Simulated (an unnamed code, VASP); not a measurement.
Be3CdO4: VASP beside the unnamed code

Contents of INCAR:

```
SYSTEM = Be3CdO4
ALGO = Normal ; EDIFF = 1E-7
EDIFFG = -0.08 ; ENCUT = 700
GGA = PE ; GGA_COMPAT = .False.
IBRION = 2 ; ISIF = 3
ISMEAR = 0 ; LASPH = .True.
LCHARG = .False. ; LREAL = .False.
LWAVE = .False. ; NELM = 120
NELMIN = 4 ; NSW = 36
PREC = Accurate ; SIGMA = 0.15
```

File KPOINTS:

```
k-points
0
Gamma
  3 3 3
  0 0 0
```

The input POSCAR:

```
Be3CdO4
1.0
    2.8135572200      1.6244080200      2.8634393600
   -2.8135572200      1.6244080200      2.8634393600
    0.0000000000     -3.2488160300      2.8634393600
Be Cd O
3 1 4
Direct
    0.4253477700      0.1316563300      0.4253477700
    0.4253477700      0.4253477700      0.1316563300
    0.1316563300      0.4253477700      0.4253477700
    0.7927732800      0.7927732800      0.7927732800
    0.1676570000      0.1676570000      0.1676570000
    0.9118810700      0.4499501600      0.9118810700
    0.9118810700      0.9118810700      0.4499501600
    0.4499501600      0.9118810700      0.9118810700
```

Input for the unnamed code:

```yaml
crystal:
  lattice:
    - [2.81355722, 1.62440802, 2.86343936]
    - [-2.81355722, 1.62440802, 2.86343936]
    - [0.0, -3.24881603, 2.86343936]
  atoms:
    - { symbol: Be, position: [0.42534777, 0.13165633, 0.42534777] }
    - { symbol: Be, position: [0.42534777, 0.42534777, 0.13165633] }
    - { symbol: Be, position: [0.13165633, 0.42534777, 0.42534777] }
    - { symbol: Cd, position: [0.79277328, 0.79277328, 0.79277328] }
    - { symbol: O, position: [0.167657, 0.167657, 0.167657] }
    - { symbol: O, position: [0.91188107, 0.44995016, 0.91188107] }
    - { symbol: O, position: [0.91188107, 0.91188107, 0.44995016] }
    - { symbol: O, position: [0.44995016, 0.91188107, 0.91188107] }
basis:
  ecutwfc: 420
kpoints:
  mp_grid: { grid: [3, 3, 3] }
hamiltonian:
  xc: pbe
scf:
  occupations: { method: gaussian, width: 0.15 }
  lower_state_search: "off"
output:
  forces: true
  stress: true
  eigenvalues: true
relax:
  adjacent_minimum: "off"
  f_tol: 0.08
  max_steps: 16
  cell: { stress_tol: 0.8 }
```

Alike in both runs: task relaxation of cell and atoms; functional PBE; k mesh 3 × 3 × 3; occupations gaussian, width 0.15 eV; no spin polarisation.

|  | VASP | unnamed code |
| --- | --- | --- |
| version | VASP 6.6.1 | unnamed code |
| potentials or method | VASP PAW PBE potentials, release 64 (Be, Cd_sv_GW, O), cutoff 700 eV | scalar-relativistic, plane waves, PAW |
| valence electrons in the cell | 50 | 50 |

VASP gave:

```
gap on the k mesh at the Fermi level, each at its own relaxed structure (eV)  : 1.55
relaxed volume (Å³/atom)                                                      : 11.41
relaxed length of the cell vector where the two differ most in proportion (Å) : 4.663
```

Question: Which values does the unnamed code return?

Answer: gap on the k mesh at the Fermi level, each at its own relaxed structure (eV): 1.52; relaxed volume (Å³/atom): 11.44; relaxed length of the cell vector where the two differ most in proportion (Å): 4.671.

The k mesh is coarse, so the values compare programs but aren't converged. Noted on VASP's run: the volume moved by over 15 %.

Run times:

- unnamed code: 16 s of wall time on 1 thread of an Intel Xeon 6975P-C (Granite Rapids), started by `dft run input.yaml --threads 1 --pin off --max-ram 2560MiB --backend cpu --events-out ev --progress --plain --runs-dir out`.

Each time is that of a single run on a shared host, so it is rough. The unnamed code's time covers its whole relaxation, of 14 steps. The unnamed code was a development build.
